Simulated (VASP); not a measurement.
# P (P1) in VASP: single point with PBEsol

Aim: the single point of P with PBEsol.

Program: VASP 6.6.1. These are calculated values, not measurements. Logs are shortened: lines on timing, memory, paths and dates and some standing lists are left out, and cuts for length are marked.

### Step 1. The cell of the first run

The typed cell holds 8 atoms: a = 6.024 Å, b = 6.024 Å, c = 5.294 Å, α = 90.36°, β = 90.36°, γ = 82.86°.

### Step 2. Single point, PBEsol (atoms moved at random)

The input, INCAR:

```
PREC = Accurate ; ENCUT = 500
EDIFF = 1E-6 ; ISMEAR = 0
SIGMA = 0.05 ; LREAL = False
LASPH = True ; NELM = 120
ALGO = Normal ; ISIF = 2
LWAVE = False ; LCHARG = True
GGA = PS ; LELF = True
LVHAR = True ; NBANDS = 30
GGA_COMPAT = False
```

The input, KPOINTS:

```
Automatic mesh
0
Gamma
  6 6 6
```

The input, POSCAR:

```
P
1.0
    4.5164988030     -3.9859026526     -0.0096600381
    4.5164988030      3.9859026526     -0.0096600381
   -0.0334229708      0.0000000000      5.2942619569
P
8
Direct
    0.8640556817      0.8557742322      0.2344806648
    0.1364645683      0.1352173121      0.7744001646
    0.7212323508      0.7149620932      0.5926181028
    0.2911494258      0.2793906512      0.4087483148
    0.4868522737      0.7970856325      0.2481769734
    0.2181731281      0.4992674300      0.7405958112
    0.5141966220      0.2199827831      0.7554716427
    0.7678759497      0.4983198656      0.2455083257
```

Potentials or basis: VASP PAW PBE potentials, release 64 (P).

On the command line:

```bash
> cat potpaw_PBE.64/P/POTCAR > POTCAR
> mpirun -np 1 vasp_std > vasp.out
```

OUTCAR:

```text
PREC = Accurate
   ENCUT = 500
   EDIFF = 1E-6
   ISMEAR = 0
   LREAL = False
   LASPH = True
   NELM = 120
   ISIF = 2
   GGA = PS

 ion  position               nearest neighbor table
   1  0.864  0.856  0.234-   3 2.30   8 2.30   5 2.34
   2  0.136  0.135  0.774-   6 2.31   4 2.37   7 2.40
   3  0.721  0.715  0.593-   8 2.25   1 2.30   5 2.32
   4  0.291  0.279  0.409-   6 2.21   7 2.27   2 2.37
   5  0.487  0.797  0.248-   8 2.31   3 2.32   1 2.34
   6  0.218  0.499  0.741-   4 2.21   7 2.30   2 2.31
   7  0.514  0.220  0.755-   4 2.27   6 2.30   2 2.40
   8  0.768  0.498  0.246-   3 2.25   1 2.30   5 2.31

  LATTYP: Found a base centered monoclinic cell.
 ALAT       =     9.0330182672
 B/A-ratio  =     0.8825184528
 C/A-ratio  =     0.5861127809
 COS(beta)  =    -0.0084517013

  Lattice vectors:

 A1 = (   4.5164988030,  -3.9859026526,  -0.0096600381)
 A2 = (   4.5164988030,   3.9859026526,  -0.0096600381)
 A3 = (  -0.0334229708,   0.0000000000,   5.2942619569)

Analysis of symmetry for initial positions (statically):
=====================================================================
 Subroutine PRICEL returns:
 Original cell was already a primitive cell.

 Routine SETGRP: Setting up the symmetry group for a
 base centered monoclinic supercell.

 Subroutine GETGRP returns: Found  1 space group operations
 (whereof  1 operations were pure point group operations)
 out of a pool of  4 trial point group operations.

The static configuration has the point symmetry C_1 .

Analysis of symmetry for dynamics (positions and initial velocities):
=====================================================================
 Subroutine PRICEL returns:
 Original cell was already a primitive cell.

 Routine SETGRP: Setting up the symmetry group for a
 base centered monoclinic supercell.

 Subroutine GETGRP returns: Found  1 space group operations
 (whereof  1 operations were pure point group operations)
 out of a pool of  4 trial point group operations.

The dynamic configuration has the point symmetry C_1 .

 Subroutine INISYM returns: Found  1 space group operations
 (whereof  1 operations are pure point group operations),
 and found     1 'primitive' translations

----------------------------------------------------------------------------------------

                                     Primitive cell

  volume of cell :     190.6155

  direct lattice vectors                    reciprocal lattice vectors
     4.516498803 -3.985902653 -0.009660038     0.110706716 -0.125442100  0.000698898
     4.516498803  3.985902653 -0.009660038     0.110706716  0.125442100  0.000698898
    -0.033422971  0.000000000  5.294261957     0.000403996  0.000000000  0.188886291

  length of vectors
     6.023808987  6.023808987  5.294367456     0.167308655  0.167308655  0.188886723

  position of ions in fractional coordinates (direct lattice)
     0.864055682  0.855774232  0.234480665
     0.136464568  0.135217312  0.774400165
     0.721232351  0.714962093  0.592618103
     0.291149426  0.279390651  0.408748315
     0.486852274  0.797085633  0.248176973
     0.218173128  0.499267430  0.740595811
     0.514196622  0.219982783  0.755471643
     0.767875950  0.498319866  0.245508326

  ion indices of the primitive-cell ions
   primitive index   ion index
                 1           1
                 2           2
                 3           3
                 4           4
                 5           5
                 6           6
                 7           7
                 8           8

----------------------------------------------------------------------------------------

 KPOINTS: Automatic mesh

Automatic generation of k-mesh.
 Grid dimensions read from file:
 generate k-points for:    6    6    6

 Generating k-lattice:

  Cartesian coordinates                     Fractional coordinates (reciprocal lattice)
     0.018451119 -0.020907017  0.000116483     0.166666667 -0.000000000  0.000000000
     0.018451119  0.020907017  0.000116483    -0.000000000  0.166666667  0.000000000
     0.000067333  0.000000000  0.031481048     0.000000000  0.000000000  0.166666667

  Length of vectors
     0.027884776  0.027884776  0.031481120

  Shift w.r.t. Gamma in fractional coordinates (k-lattice)
     0.000000000  0.000000000  0.000000000

 Subroutine IBZKPT returns following result:
 ===========================================

 Found    112 irreducible k-points:

 Following reciprocal coordinates:
            Coordinates               Weight
  0.000000  0.000000  0.000000      1.000000
  0.166667 -0.000000 -0.000000      2.000000
  0.000000 -0.166667  0.000000      2.000000
  0.333333  0.000000 -0.000000      2.000000
 -0.000000 -0.333333  0.000000      2.000000
  0.500000 -0.000000 -0.000000      1.000000
[... 16 lines left out ...]
  0.000000 -0.166667 -0.166667      2.000000
  0.333333 -0.000000  0.166667      2.000000
 [... further k-points ...]
   k-points           NKPTS =    112   k-points in BZ     NKDIM =    112   number of bands    NBANDS=     30
   number of dos      NEDOS =    301   number of ions     NIONS =      8
   total plane-waves  NPLWV =  92160
   dimension x,y,z NGX =    48 NGY =   48 NGZ =   40
   dimension x,y,z NGXF=    96 NGYF=   96 NGZF=   80
   ions per type =               8
   NGX,Y,Z   is equivalent  to a cutoff of  13.25, 13.25, 12.56 a.u.
   NGXF,Y,Z  is equivalent  to a cutoff of  26.49, 26.49, 25.12 a.u.
 SYSTEM =  unknown system
   PREC   = accura    normal or accurate (medium, high low for compatibility)
   ISTART =      0    job   : 0-new  1-cont  2-samecut
   ICHARG =      2    charge: 1-file 2-atom 10-const
   ISPIN  =      1    spin polarized calculation?
   LNONCOLLINEAR =      F non collinear calculations
   LSORBIT =      F    spin-orbit coupling
   LASPH  =      T    aspherical Exc in radial PAW
   ENCUT  =  500.0 eV  36.75 Ry    6.06 a.u.  10.98 10.98  9.65*2*pi/ulx,y,z
   NELM   =    120;   NELMIN=  2; NELMDL= -5     # of ELM steps
   EDIFF  = 0.1E-05   stopping-criterion for ELM
   LREAL  =      F    real-space projection
   EDIFFG = 0.1E-04   stopping-criterion for IOM
   NSW    =      0    number of steps for IOM
   IBRION =     -1    ionic relax: 0-MD 1-quasi-New 2-CG
   NFREE  =      0    steps in history (QN), initial steepest desc. (CG)
   ISIF   =      2    stress and relaxation
   ISYM   =      2    0-nonsym 1-usesym 2-fastsym
   POTIM  = 0.5000    time-step for ionic-motion
   TEBEG  =    0.0;   TEEND  =   0.0 temperature during run
   PSTRESS=    0.0 pullay stress
   NELECT =      40.0000    total number of electrons
   NUPDOWN=      -1.0000    fix difference up-down
   EMIN   =  10.00;   EMAX   =-10.00  energy-range for DOS
   EFERMI =   0.00;   METHOD = LEGACY
   ISMEAR =     0;   SIGMA  =   0.05  broadening in eV -4-tet -1-fermi 0-gaus
   EFERMI_NEDOS =   21; number of points for ismear=-14 and -15
   IALGO  =     38    algorithm
   IMIX   =      4    mixing-type and parameters
     AMIX     =   0.40;   BMIX     =  1.00
     AMIX_MAG =   1.60;   BMIX_MAG =  1.00
  volume/ion in A,a.u.               =      23.83       160.79
  Fermi-wavevector in a.u.,A,eV,Ry     =   0.972842  1.838404 12.876835  0.946421
  Thomas-Fermi vector in A             =   2.103173
   LORBIT       =      0    0 simple, 1 ext, 2 COOP (PROOUT), +10 PAW based schemes
   GGA     = PS    functional components
   LHFCALC =     F    Hartree Fock is set to
   AEXX    =    0.0000 exact exchange contribution
   IVDW    =     0    specifies the selected vdW correction
   LEPSILON=     F    determine dielectric tensor
   LRPA    =     F    only Hartree local field effects (RPA)
 non-spin polarized calculation
 Gauss-broadening in eV      SIGMA  =   0.05
  energy-cutoff  :      500.00
  volume of cell :      190.62
 maximum number of plane-waves:      4866
 NGX is ok and might be reduce to    48

 number of electron      39.9999999 magnetization

 Free energy of the ion-electron system (eV)
  ---------------------------------------------------
  ext. energy  EPLUGINS =         0.00000000
  ---------------------------------------------------
  free energy    TOTEN  =       -43.81805189 eV

  energy without entropy =      -43.81805189  energy(sigma->0) =      -43.81805189

 E-fermi :   3.1752     XC(G=0):  -9.0055

 val. band max:        2.9202958362   @ k =   0.5000  -0.0000   0.5000
 cond. band min:       4.4311655080   @ k =   0.0000   0.0000   0.0000
 fundamental gap:      1.5108696719
 Fermi energy:         3.1751596978

 k-point     1 :       0.0000    0.0000    0.0000
  band No.  band energies     occupation
      1     -11.1707      2.00000
      2     -10.5680      2.00000
      3      -5.4297      2.00000
      4      -5.3462      2.00000
      5      -4.9325      2.00000
      6      -4.6785      2.00000
[... 22 lines left out ...]
     29       8.3953      0.00000
     30       9.0600      0.00000

 k-point     2 :       0.1667   -0.0000   -0.0000
  band No.  band energies     occupation
      1     -11.1347      2.00000
      2     -10.6026      2.00000
      3      -5.5098      2.00000
      4      -5.2985      2.00000
      5      -4.9368      2.00000
      6      -4.7145      2.00000
[... 22 lines left out ...]
     29       8.1247      0.00000
     30       8.6810      0.00000

 k-point     3 :       0.0000   -0.1667    0.0000
  band No.  band energies     occupation
      1     -11.1341      2.00000
      2     -10.6042      2.00000
      3      -5.4430      2.00000
      4      -5.3592      2.00000
      5      -4.9343      2.00000
      6      -4.7613      2.00000
[... 22 lines left out ...]
     29       8.0748      0.00000
     30       8.9213      0.00000

 k-point     4 :       0.3333    0.0000   -0.0000
  band No.  band energies     occupation
      1     -11.0407      2.00000
      2     -10.6940      2.00000
      3      -5.6012      2.00000
      4      -5.2055      2.00000
      5      -5.0920      2.00000
      6      -4.7993      2.00000
[... 22 lines left out ...]
     29       7.8439      0.00000
     30       8.0603      0.00000

 k-point     5 :      -0.0000   -0.3333    0.0000
  band No.  band energies     occupation
      1     -11.0374      2.00000
      2     -10.7004      2.00000
      3      -5.5154      2.00000
      4      -5.2768      2.00000
      5      -5.0232      2.00000
      6      -4.9103      2.00000
[... 22 lines left out ...]
     29       7.6092      0.00000
     30       8.2159      0.00000
[... 526 lines left out ...]
     29       8.3567      0.00000
     30       8.7163      0.00000

 k-point    22 :       0.1667   -0.0000    0.1667
  band No.  band energies     occupation
      1     -11.0976      2.00000
      2     -10.6026      2.00000
      3      -5.5986      2.00000
      4      -5.2428      2.00000
      5      -5.1288      2.00000
      6      -4.8188      2.00000
[... 22 lines left out ...]
     29       8.0435      0.00000
     30       8.3271      0.00000

 k-point    23 :       0.0000   -0.1667   -0.1667
  band No.  band energies     occupation
      1     -11.0978      2.00000
      2     -10.6030      2.00000
      3      -5.5663      2.00000
      4      -5.3279      2.00000
      5      -5.0829      2.00000
      6      -4.7882      2.00000
[... 22 lines left out ...]
     29       7.9592      0.00000
     30       8.5297      0.00000

 k-point    24 :       0.3333   -0.0000    0.1667
  band No.  band energies     occupation
      1     -11.0094      2.00000
      2     -10.6843      2.00000
      3      -5.7145      2.00000
      4      -5.2656      2.00000
      5      -5.0636      2.00000
      6      -4.8438      2.00000
[... 22 lines left out ...]
     29       7.8635      0.00000
     30       7.9314      0.00000

 [... further k-points ...]

------------------------ aborting loop because EDIFF is reached ----------------------------------------

  FORCE on cell =-STRESS in cart. coord.  units (eV):
  Direction    XX          YY          ZZ          XY          YZ          ZX
  --------------------------------------------------------------------------------------
  -------------------------------------------------------------------------------------
  Total       -9.4850770     -7.1274588     -5.2644607      1.7352049      1.4452338      1.9600301
  in kB      -79.7247745    -59.9083221    -44.2492918     14.5848917     12.1476020     16.4746118
  external PRESSURE =     -61.2941294 kB  Pullay stress =       0.0000000 kB

 VOLUME and BASIS-vectors are now :
 -----------------------------------------------------------------------------
  energy-cutoff  :      500.00
  volume of cell :      190.62
      direct lattice vectors                 reciprocal lattice vectors
     4.516498803 -3.985902653 -0.009660038     0.110706716 -0.125442100  0.000698898
     4.516498803  3.985902653 -0.009660038     0.110706716  0.125442100  0.000698898
    -0.033422971  0.000000000  5.294261957     0.000403996  0.000000000  0.188886291

 POSITION                                       TOTAL-FORCE (eV/Angst)
 -----------------------------------------------------------------------------------
      7.75977     -0.03301      1.22479        -2.071452      0.238554      0.722774
      1.20117     -0.00497      4.09725         2.642876     -0.265867     -1.174566
      6.46676     -0.02499      3.12360         0.084805      0.334796     -1.520325
      2.56318     -0.04687      2.15851        -0.566632     -0.249887      1.321575
      5.79061      1.23656      1.30151         1.085318     -1.984159      0.642027
      3.21557      1.12041      3.91398        -0.626730     -1.056096      0.226019
      3.29067     -1.17271      3.99257        -1.363449      1.729059     -0.415777
      5.71057     -1.07442      1.28755         0.815263      1.253600      0.198274
 -----------------------------------------------------------------------------------
    total drift:                               -0.000123     -0.000027     -0.000072

  FREE ENERGIE OF THE ION-ELECTRON SYSTEM (eV)
  ---------------------------------------------------
  free  energy   TOTEN  =       -43.8180518908 eV

  energy  without entropy=      -43.8180518908  energy(sigma->0) =      -43.81805189
```

Run time: 5.9 min. Hardware: 1 thread of Intel Xeon Platinum 8488C (Sapphire Rapids), shared host; peak memory 0.55 GiB.

What came out:

- Free energy: -43.8181 eV
- Pressure: -6.1 GPa
- Largest force: 2.904 eV/Å
- Band gap on the k mesh: 1.51 eV (least direct gap 1.92 eV)

Forces on the atoms (eV/Å):
```
P   -2.071  0.239  0.723
P    2.643 -0.266 -1.175
P    0.085  0.335 -1.520
P   -0.567 -0.250  1.322
P    1.085 -1.984  0.642
P   -0.627 -1.056  0.226
P   -1.363  1.729 -0.416
P    0.815  1.254  0.198
```

Levels at points of the mesh, in eV from the valence-band top:
```
           k point  band 17  band 18  band 19  band 20  band 21  band 22  band 23  band 24
(0.00, 0.00, 0.00)    -0.97    -0.95    -0.85    -0.77     1.51     2.33     2.41     2.54
(0.50, 0.00, 0.00)    -1.09    -0.83    -0.74    -0.59     2.00     2.08     2.87     2.90
(0.00, 0.50, 0.00)    -1.00    -0.85    -0.68    -0.58     2.05     2.42     2.78     2.99
(0.50, 0.50, 0.00)    -1.15    -1.02    -0.59    -0.40     1.83     2.38     2.56     2.70
(0.00, 0.00, 0.50)    -1.10    -0.99    -0.66    -0.57     2.88     3.03     3.25     3.63
(0.50, 0.00, 0.50)    -0.99    -0.73    -0.35     0.00     2.01     2.43     2.98     3.08
(0.00, 0.50, 0.50)    -0.97    -0.85    -0.54    -0.01     2.25     2.51     3.04     3.19
(0.50, 0.50, 0.50)    -1.03    -0.81    -0.76    -0.73     2.11     2.20     2.50     2.84
```

Caveat: the cell differs from its parent crystal (atoms moved at random); the cell stands under tension; this functional lacks dispersion, which holds the molecules together, so the pressure and a relaxed volume are unreliable; the PAW data sets were made with another functional, which shifts forces and pressure a little. A k mesh can miss the band edges.
